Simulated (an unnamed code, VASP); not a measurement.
AlN in VASP and in the unnamed code

Contents of INCAR:

```
SYSTEM = AlN
PREC = Accurate
ENCUT = 520
EDIFF = 1E-6
ISMEAR = 0
SIGMA = 0.05
LREAL = .FALSE.
LASPH = .TRUE.
NELM = 60
ALGO = Normal
ISIF = 2
LWAVE = .FALSE.
LCHARG = .FALSE.
GGA = PE
NBANDS = 26
```

Contents of KPOINTS:

```
Automatic mesh
0
G
  8 8 8
  0 0 0
```

File POSCAR:

```
AlN
1.0
   -3.1302395627      0.0000000000      0.0000000000
    0.0000000000      5.4217339625      0.0000000000
    1.5651197814     -2.7108669813     -5.0179796546
Al N
4 4
Direct
    1.0183035033      0.3324689746      0.9982712825
    0.5183035033      0.8324689746      0.9982712825
    0.2299677792      0.9158023079      0.4982712825
    0.7299677792      0.4158023079      0.4982712825
    0.7914048084      0.1416976921      0.6167287175
    0.2914048084      0.6416976921      0.6167287175
    0.0753239091      0.7250310254      0.1167287175
    0.5753239091      0.2250310254      0.1167287175
```

Input for the unnamed code:

```yaml
crystal:
  lattice:
    - [-3.1302395627, 0.0, 0.0]
    - [0.0, 5.4217339625, 0.0]
    - [1.5651197814, -2.7108669813, -5.0179796546]
  atoms:
    - { symbol: Al, position: [1.0183035033, 0.3324689746, 0.9982712825] }
    - { symbol: Al, position: [0.5183035033, 0.8324689746, 0.9982712825] }
    - { symbol: Al, position: [0.2299677792, 0.9158023079, 0.4982712825] }
    - { symbol: Al, position: [0.7299677792, 0.4158023079, 0.4982712825] }
    - { symbol: "N", position: [0.7914048084, 0.1416976921, 0.6167287175] }
    - { symbol: "N", position: [0.2914048084, 0.6416976921, 0.6167287175] }
    - { symbol: "N", position: [0.0753239091, 0.7250310254, 0.1167287175] }
    - { symbol: "N", position: [0.5753239091, 0.2250310254, 0.1167287175] }
basis:
  ecutwfc: 420
kpoints:
  mp_grid: { grid: [8, 8, 8] }
hamiltonian:
  xc: pbe
scf:
  occupations: { method: gaussian, width: 0.05 }
output:
  forces: true
  stress: true
  eigenvalues: true
```

Change from the starting cell: mode 4 (236.4 1/cm) frozen in, largest displacement -0.060 Å.

Alike in both runs: task single point; functional PBE; k mesh 8 × 8 × 8; occupations gaussian, width 0.05 eV; no spin polarisation.

|  | VASP | unnamed code |
| --- | --- | --- |
| version | VASP 6.6.1 | unnamed code |
| potentials or method | VASP PAW PBE potentials, release 64 (Al, N) | scalar-relativistic, plane waves, PAW |
| plane-wave cutoff (eV) | 520 | 420 |
| valence electrons in the cell | 32 | 32 |

VASP gave:

```
gap on the k mesh at the Fermi level (eV)                     : 4.00
least direct gap on the mesh (eV)                             : 4.00
pressure (GPa)                                                : -0.4
traceless stress, the component that is largest in VASP (GPa) : -0.24
rms of the force components (eV/Å)                            : 0.151
```

Q: Estimate the unnamed code's values.

A: gap on the k mesh at the Fermi level (eV): 3.99; least direct gap on the mesh (eV): 3.99; pressure (GPa): -0.1; traceless stress, the component that is largest in VASP (GPa): -0.22; rms of the force components (eV/Å): 0.150.

Atom by atom the forces differ by 0.001 eV/Å (rms over components). With one functional, cell and mesh, what is left measures potentials, basis and numerics.

Time and hardware:

|  | VASP | unnamed code |
| --- | --- | --- |
| wall time | not given | 11 s |
| run on | 1 core | 2 threads |
| processor | Intel Xeon Platinum 8175M (Skylake/Cascade Lake) | AMD EPYC 7R43 (Zen 3) |
| launch command | `mpirun -np 1 vasp_std > vasp.out` | `dft run input.yaml --threads 2 --pin off --max-ram 5120MiB --backend cpu --events-out ev --progress --plain --runs-dir out` |

Each time is that of a single run on a shared host, so it is rough. A time includes anything else that the run computed. The unnamed code was a development build.
